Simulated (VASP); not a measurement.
# AcS2 (Fm-3m) in VASP: a series of runs

The runs below take AcS2 through single point, with PBEsol.

All numbers are computed with VASP 6.6.1; they aren't measurements. Logs are shortened: lines on timing, memory, paths and dates and some standing lists are left out, and cuts for length are marked.

### Step 1. The cell of the first run

Symmetry: Fm-3m, No. 225, cubic system. The conventional cell has a = 6.892 Å, b = 6.892 Å, c = 6.892 Å, α = 90.00°, β = 90.00°, γ = 90.00°. Within 3.9 Å of Ac (site symmetry m-3m) lie 8 S at 2.98 Å. S (site symmetry -43m) has 4 Ac at 2.98 Å and 6 S at 3.45 Å within 3.9 Å.

### Step 2. Single point, PBEsol (27.28 Å³/atom)

File INCAR:

```
ALGO     = Normal         # electronic algorithm
EDIFF    = 1E-6           # SCF threshold, eV
ENCUT    = 500            # plane-wave cutoff, eV
GGA      = PS             # functional
GGA_COMPAT= False        
ISIF     = 2              # what is computed and relaxed
ISMEAR   = 0              # smearing method
LASPH    = True           # aspherical terms in the spheres
LCHARG   = False          # write CHGCAR
LMAXMIX  = 6              # l up to which the mixer works
LREAL    = False          # projectors in reciprocal space
LWAVE    = False          # write WAVECAR
NBANDS   = 18             # bands
NELM     = 200            # most SCF steps
PREC     = Accurate       # precision mode
SIGMA    = 0.05           # smearing width, eV
```

File KPOINTS:

```
k-points
0
Gamma
  8 8 8
```

File POSCAR:

```
AcS2
1.0
    0.0000000000      3.4460496970      3.4460496970
    3.4460496970      0.0000000000      3.4460496970
    3.4460496970      3.4460496970      0.0000000000
Ac S
1 2
Direct
    0.0000000000      0.0000000000      0.0000000000
    0.2500000000      0.2500000000      0.2500000000
    0.7500000000      0.7500000000      0.7500000000
```

Potentials or basis: VASP PAW PBE potentials, release 64 (Ac, S).

The run is started by

```console
cat potpaw_PBE.64/Ac/POTCAR potpaw_PBE.64/S/POTCAR > POTCAR
mpirun -np 1 vasp_std > vasp.out
```

OUTCAR:

```text
EDIFF = 1E-6
   ENCUT = 500
   GGA = PS
   ISIF = 2
   ISMEAR = 0
   LASPH = True
   LREAL = False
   NELM = 200
   PREC = Accurate

 ion  position               nearest neighbor table
   1  0.000  0.000  0.000-   2 2.98   3 2.98   3 2.98   3 2.98   3 2.98   2 2.98   2 2.98   2 2.98

   2  0.250  0.250  0.250-   1 2.98   1 2.98   1 2.98   1 2.98
   3  0.750  0.750  0.750-   1 2.98   1 2.98   1 2.98   1 2.98

  LATTYP: Found a face centered cubic cell.
 ALAT       =     6.8920993940

  Lattice vectors:

 A1 = (   0.0000000000,   3.4460496970,   3.4460496970)
 A2 = (   3.4460496970,   0.0000000000,   3.4460496970)
 A3 = (   3.4460496970,   3.4460496970,   0.0000000000)

Analysis of symmetry for initial positions (statically):
=====================================================================
 Subroutine PRICEL returns:
 Original cell was already a primitive cell.

 Routine SETGRP: Setting up the symmetry group for a
 face centered cubic supercell.

 Subroutine GETGRP returns: Found 48 space group operations
 (whereof 48 operations were pure point group operations)
 out of a pool of 48 trial point group operations.

The static configuration has the point symmetry O_h .

Analysis of symmetry for dynamics (positions and initial velocities):
=====================================================================
 Subroutine PRICEL returns:
 Original cell was already a primitive cell.

 Routine SETGRP: Setting up the symmetry group for a
 face centered cubic supercell.

 Subroutine GETGRP returns: Found 48 space group operations
 (whereof 48 operations were pure point group operations)
 out of a pool of 48 trial point group operations.

The dynamic configuration has the point symmetry O_h .

 Subroutine INISYM returns: Found 48 space group operations
 (whereof 48 operations are pure point group operations),
 and found     1 'primitive' translations

----------------------------------------------------------------------------------------

                                     Primitive cell

  volume of cell :      81.8455

  direct lattice vectors                    reciprocal lattice vectors
     0.000000000  3.446049697  3.446049697    -0.145093671  0.145093671  0.145093671
     3.446049697  0.000000000  3.446049697     0.145093671 -0.145093671  0.145093671
     3.446049697  3.446049697  0.000000000     0.145093671  0.145093671 -0.145093671

  length of vectors
     4.873450218  4.873450218  4.873450218     0.251309610  0.251309610  0.251309610

  position of ions in fractional coordinates (direct lattice)
     0.000000000  0.000000000  0.000000000
     0.250000000  0.250000000  0.250000000
     0.750000000  0.750000000  0.750000000

  ion indices of the primitive-cell ions
   primitive index   ion index
                 1           1
                 2           2
                 3           3

----------------------------------------------------------------------------------------

 KPOINTS: k-points

Automatic generation of k-mesh.
 Grid dimensions read from file:
 generate k-points for:    8    8    8

 Generating k-lattice:

  Cartesian coordinates                     Fractional coordinates (reciprocal lattice)
    -0.018136709  0.018136709  0.018136709     0.125000000  0.000000000  0.000000000
     0.018136709 -0.018136709  0.018136709     0.000000000  0.125000000  0.000000000
     0.018136709  0.018136709 -0.018136709     0.000000000  0.000000000  0.125000000

  Length of vectors
     0.031413701  0.031413701  0.031413701

  Shift w.r.t. Gamma in fractional coordinates (k-lattice)
     0.000000000  0.000000000  0.000000000

 Subroutine IBZKPT returns following result:
 ===========================================

 Found     29 irreducible k-points:

 Following reciprocal coordinates:
            Coordinates               Weight
  0.000000  0.000000  0.000000      1.000000
  0.125000  0.000000  0.000000      8.000000
  0.250000  0.000000  0.000000      8.000000
  0.375000  0.000000  0.000000      8.000000
  0.500000  0.000000  0.000000      4.000000
  0.125000  0.125000  0.000000      6.000000
[... 16 lines left out ...]
  0.500000  0.250000  0.125000     48.000000
 -0.375000  0.250000  0.125000     24.000000
 [... further k-points ...]
   k-points           NKPTS =     29   k-points in BZ     NKDIM =     29   number of bands    NBANDS=     18
   number of dos      NEDOS =    301   number of ions     NIONS =      3
   total plane-waves  NPLWV =  46656
   dimension x,y,z NGX =    36 NGY =   36 NGZ =   36
   dimension x,y,z NGXF=    72 NGYF=   72 NGZF=   72
   ions per type =               1   2
   NGX,Y,Z   is equivalent  to a cutoff of  12.28, 12.28, 12.28 a.u.
   NGXF,Y,Z  is equivalent  to a cutoff of  24.56, 24.56, 24.56 a.u.
 SYSTEM =  unknown system
   PREC   = accura    normal or accurate (medium, high low for compatibility)
   ISTART =      0    job   : 0-new  1-cont  2-samecut
   ICHARG =      2    charge: 1-file 2-atom 10-const
   ISPIN  =      1    spin polarized calculation?
   LNONCOLLINEAR =      F non collinear calculations
   LSORBIT =      F    spin-orbit coupling
   LASPH  =      T    aspherical Exc in radial PAW
   ENCUT  =  500.0 eV  36.75 Ry    6.06 a.u.   8.89  8.89  8.89*2*pi/ulx,y,z
   NELM   =    200;   NELMIN=  2; NELMDL= -5     # of ELM steps
   EDIFF  = 0.1E-05   stopping-criterion for ELM
   LREAL  =      F    real-space projection
   EDIFFG = 0.1E-04   stopping-criterion for IOM
   NSW    =      0    number of steps for IOM
   IBRION =     -1    ionic relax: 0-MD 1-quasi-New 2-CG
   NFREE  =      0    steps in history (QN), initial steepest desc. (CG)
   ISIF   =      2    stress and relaxation
   ISYM   =      2    0-nonsym 1-usesym 2-fastsym
   POTIM  = 0.5000    time-step for ionic-motion
   TEBEG  =    0.0;   TEEND  =   0.0 temperature during run
   PSTRESS=    0.0 pullay stress
   NELECT =      23.0000    total number of electrons
   NUPDOWN=      -1.0000    fix difference up-down
   EMIN   =  10.00;   EMAX   =-10.00  energy-range for DOS
[... 5 lines left out ...]
     AMIX     =   0.40;   BMIX     =  1.00
     AMIX_MAG =   1.60;   BMIX_MAG =  1.00
  volume/ion in A,a.u.               =      27.28       184.11
  Fermi-wavevector in a.u.,A,eV,Ry     =   1.072307  2.026367 15.644562  1.149843
  Thomas-Fermi vector in A             =   2.208073
   LORBIT       =      0    0 simple, 1 ext, 2 COOP (PROOUT), +10 PAW based schemes
   GGA     = PS    functional components
   LHFCALC =     F    Hartree Fock is set to
   AEXX    =    0.0000 exact exchange contribution
   IVDW    =     0    specifies the selected vdW correction
   LEPSILON=     F    determine dielectric tensor
   LRPA    =     F    only Hartree local field effects (RPA)
 non-spin polarized calculation
 Gauss-broadening in eV      SIGMA  =   0.05
  energy-cutoff  :      500.00
  volume of cell :       81.85
 maximum number of plane-waves:      2120
   NGX = 17   NGY = 17   NGZ = 17

 number of electron      23.0000000 magnetization

 Free energy of the ion-electron system (eV)
  ---------------------------------------------------
  ext. energy  EPLUGINS =         0.00000000
  ---------------------------------------------------
  free energy    TOTEN  =       -17.87318904 eV

  energy without entropy =      -17.86382249  energy(sigma->0) =      -17.86850577

 E-fermi :   3.9257     XC(G=0):  -9.5688

 val. band max:        3.9124393198   @ k =   0.2500   0.1250   0.0000
 cond. band min:       3.9458417917   @ k =  -0.3750   0.2500   0.0000
 fundamental gap:      0.0334024719
 Fermi energy:         3.9256613688

 k-point     1 :       0.0000    0.0000    0.0000
  band No.  band energies     occupation
      1     -29.2812      2.00000
      2      -9.1285      2.00000
      3      -9.1285      2.00000
      4      -9.1285      2.00000
      5      -7.8946      2.00000
      6      -6.3348      2.00000
[... 10 lines left out ...]
     17      11.4119      0.00000
     18      11.4817      0.00000

 k-point     2 :       0.1250    0.0000    0.0000
  band No.  band energies     occupation
      1     -29.2796      2.00000
      2      -9.3852      2.00000
      3      -9.1393      2.00000
      4      -9.1393      2.00000
      5      -7.5669      2.00000
      6      -6.4079      2.00000
[... 10 lines left out ...]
     17      11.1778      0.00000
     18      11.2072      0.00000

 k-point     3 :       0.2500    0.0000    0.0000
  band No.  band energies     occupation
      1     -29.2758      2.00000
      2      -9.7714      2.00000
      3      -9.1650      2.00000
      4      -9.1650      2.00000
      5      -7.1670      2.00000
      6      -6.3832      2.00000
[... 10 lines left out ...]
     17      10.6534      0.00000
     18      10.6534      0.00000

 k-point     4 :       0.3750    0.0000    0.0000
  band No.  band energies     occupation
      1     -29.2720      2.00000
      2     -10.0378      2.00000
      3      -9.1904      2.00000
      4      -9.1904      2.00000
      5      -7.1950      2.00000
      6      -5.9889      2.00000
[... 10 lines left out ...]
     17      10.5532      0.00000
     18      10.9493      0.00000

 k-point     5 :       0.5000    0.0000    0.0000
  band No.  band energies     occupation
      1     -29.2705      2.00000
      2     -10.1301      2.00000
      3      -9.2008      2.00000
      4      -9.2008      2.00000
      5      -7.2538      2.00000
      6      -5.7767      2.00000
[... 10 lines left out ...]
     17      10.7292      0.00000
     18      10.7292      0.00000

 k-point     6 :       0.1250    0.1250    0.0000
  band No.  band energies     occupation
      1     -29.2791      2.00000
      2      -9.4362      2.00000
      3      -9.1549      2.00000
      4      -9.1549      2.00000
      5      -7.4541      2.00000
      6      -6.4461      2.00000
[... 10 lines left out ...]
     17      10.8727      0.00000
     18      10.9580      0.00000

 k-point     7 :       0.2500    0.1250    0.0000
  band No.  band energies     occupation
      1     -29.2761      2.00000
      2      -9.7242      2.00000
      3      -9.2007      2.00000
      4      -9.1839      2.00000
      5      -7.0268      2.00000
      6      -6.5247      2.00000
[... 10 lines left out ...]
     17      10.6080      0.00000
     18      11.3217      0.00000

 k-point     8 :       0.3750    0.1250    0.0000
  band No.  band energies     occupation
      1     -29.2723      2.00000
      2      -9.9706      2.00000
      3      -9.2858      2.00000
      4      -9.2092      2.00000
      5      -6.9536      2.00000
      6      -6.2016      2.00000
[... 10 lines left out ...]
     17      10.8805      0.00000
     18      11.1799      0.00000
[... 229 lines left out ...]
     17      10.1096      0.00000
     18      10.5462      0.00000

 k-point    20 :      -0.3750    0.3750    0.0000
  band No.  band energies     occupation
      1     -29.2672      2.00000
      2     -10.0641      2.00000
      3      -9.6500      2.00000
      4      -9.2708      2.00000
      5      -6.5986      2.00000
      6      -5.9229      2.00000
[... 10 lines left out ...]
     17      10.1668      0.00000
     18      10.5794      0.00000

 k-point    21 :       0.5000    0.5000    0.0000
  band No.  band energies     occupation
      1     -29.2669      2.00000
      2     -10.2670      2.00000
      3      -9.3037      2.00000
      4      -9.3037      2.00000
      5      -6.9889      2.00000
      6      -5.6356      2.00000
[... 10 lines left out ...]
     17      10.6030      0.00000
     18      10.6043      0.00000

 k-point    22 :       0.3750    0.2500    0.1250
  band No.  band energies     occupation
      1     -29.2730      2.00000
      2      -9.8948      2.00000
      3      -9.3356      2.00000
      4      -9.1996      2.00000
      5      -6.6178      2.00000
      6      -6.5943      2.00000
[... 10 lines left out ...]
     17      10.9679      0.00000
     18      11.3517      0.00000

 k-point    23 :       0.5000    0.2500    0.1250
  band No.  band energies     occupation
      1     -29.2699      2.00000
      2      -9.9939      2.00000
      3      -9.5096      2.00000
      4      -9.2279      2.00000
      5      -6.6645      2.00000
      6      -6.1861      2.00000
[... 10 lines left out ...]
     17      10.6831      0.00000
     18      10.8768      0.00000

 k-point    24 :      -0.3750    0.2500    0.1250
  band No.  band energies     occupation
      1     -29.2687      2.00000
      2     -10.0170      2.00000
      3      -9.5927      2.00000
      4      -9.2411      2.00000
      5      -6.6895      2.00000
      6      -6.0027      2.00000
[... 10 lines left out ...]
     17      10.5890      0.00000
     18      10.6288      0.00000

 [... further k-points ...]

------------------------ aborting loop because EDIFF is reached ----------------------------------------

  FORCE on cell =-STRESS in cart. coord.  units (eV):
  Direction    XX          YY          ZZ          XY          YZ          ZX
  --------------------------------------------------------------------------------------
  -------------------------------------------------------------------------------------
  Total        0.6448487      0.6448487      0.6448487      0.0000000      0.0000000     -0.0000000
  in kB       12.6233270     12.6233270     12.6233270      0.0000000      0.0000000     -0.0000000
  external PRESSURE =      12.6233270 kB  Pullay stress =       0.0000000 kB

 VOLUME and BASIS-vectors are now :
 -----------------------------------------------------------------------------
  energy-cutoff  :      500.00
  volume of cell :       81.85
      direct lattice vectors                 reciprocal lattice vectors
     0.000000000  3.446049697  3.446049697    -0.145093671  0.145093671  0.145093671
     3.446049697  0.000000000  3.446049697     0.145093671 -0.145093671  0.145093671
     3.446049697  3.446049697  0.000000000     0.145093671  0.145093671 -0.145093671

 POSITION                                       TOTAL-FORCE (eV/Angst)
 -----------------------------------------------------------------------------------
      0.00000      0.00000      0.00000         0.000000     -0.000000      0.000000
      1.72302      1.72302      1.72302        -0.000000     -0.000000     -0.000000
      5.16907      5.16907      5.16907         0.000000      0.000000      0.000000
 -----------------------------------------------------------------------------------
    total drift:                                0.000000      0.000000      0.000000

  FREE ENERGIE OF THE ION-ELECTRON SYSTEM (eV)
  ---------------------------------------------------
  free  energy   TOTEN  =       -17.8731890436 eV

  energy  without entropy=      -17.8638224944  energy(sigma->0) =      -17.86850577
```

Run time: 83 s. Hardware: 1 thread of Intel Xeon 8259CL, shared host; peak memory 0.23 GiB.

Results:

* Free energy: -17.8732 eV
* Pressure: 1.3 GPa
* Band gap on the k mesh: zero (an odd number of electrons rules out a gap without spin polarisation)

Caveat: the PAW data sets were made with another functional, which shifts forces and pressure a little; spin-orbit coupling is left out, which moves the levels of the heavy elements; an odd number of electrons without spin polarisation forces a metal; a magnetic or distorted state may lie lower.

(Part 1 of 2 ends here.)

The gap in the log of VASP goes by the Fermi energy; the results here count the filled bands.